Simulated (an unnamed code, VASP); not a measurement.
## ZrSn2S3: VASP beside the unnamed code

```
CELL_PARAMETERS angstrom
3.05053 1.76123 4.54882
-3.05053 1.76123 4.54882
0.00000 -3.52245 4.54882
ATOMIC_POSITIONS crystal
Zr 0.00000 0.00000 0.00000
Sn 0.62707 0.62707 0.62707
Sn 0.37293 0.37293 0.37293
S 0.00000 0.50000 0.00000
S 0.50000 0.00000 0.00000
S 0.00000 0.00000 0.50000
```

Change from the starting cell: species swapped into the Sc2AlCo3 type (R-3m, No. 166).

Alike in both runs: task single point; functional PBE; k mesh 6 × 6 × 6; occupations gaussian, width 0.1 eV; no spin polarisation.

```csv
,VASP,unnamed code
version,VASP 6.6.1,unnamed code
potentials or method,"VASP PAW PBE potentials, release 64 (Zr_sv, Sn_d, S)","scalar-relativistic, plane waves, PAW"
plane-wave cutoff (eV),520,420
valence electrons in the cell,58,58
```

|  | VASP | unnamed code | unnamed code less VASP |
| --- | --- | --- | --- |
| gap on the k mesh at the Fermi level (eV) | none | none | - |
| pressure (GPa) | -9.1 | -9.1 | +0.04 |
| traceless stress, the component that is largest in VASP (GPa) | -10.02 | -10.02 | -0.003 |
| rms of the force components (eV/Å) | 0.102 | 0.102 | +0.0001 |

Atom by atom the forces differ by 0.000 eV/Å (rms over components). A gap of «none» marks a metal or a gap that the smearing closes.

Cost of the runs:

|  | VASP | unnamed code |
| --- | --- | --- |
| wall time | not given | 7.3 s |
| run on | 1 core | 1 thread |
| processor | Intel Xeon 6975P-C (Granite Rapids) | Intel Xeon Platinum 8375C (Ice Lake) |
| launch command | `mpirun -np 1 vasp_std > vasp.out` | `dft run input.yaml --threads 1 --pin off --max-ram 2560MiB --backend cpu --events-out ev --progress --plain --runs-dir out` |

Each time is that of a single run on a host shared with other jobs, which can slow it. A run may also have computed things that aren't shown. The unnamed code was a development build. These times show the scale of the cost.
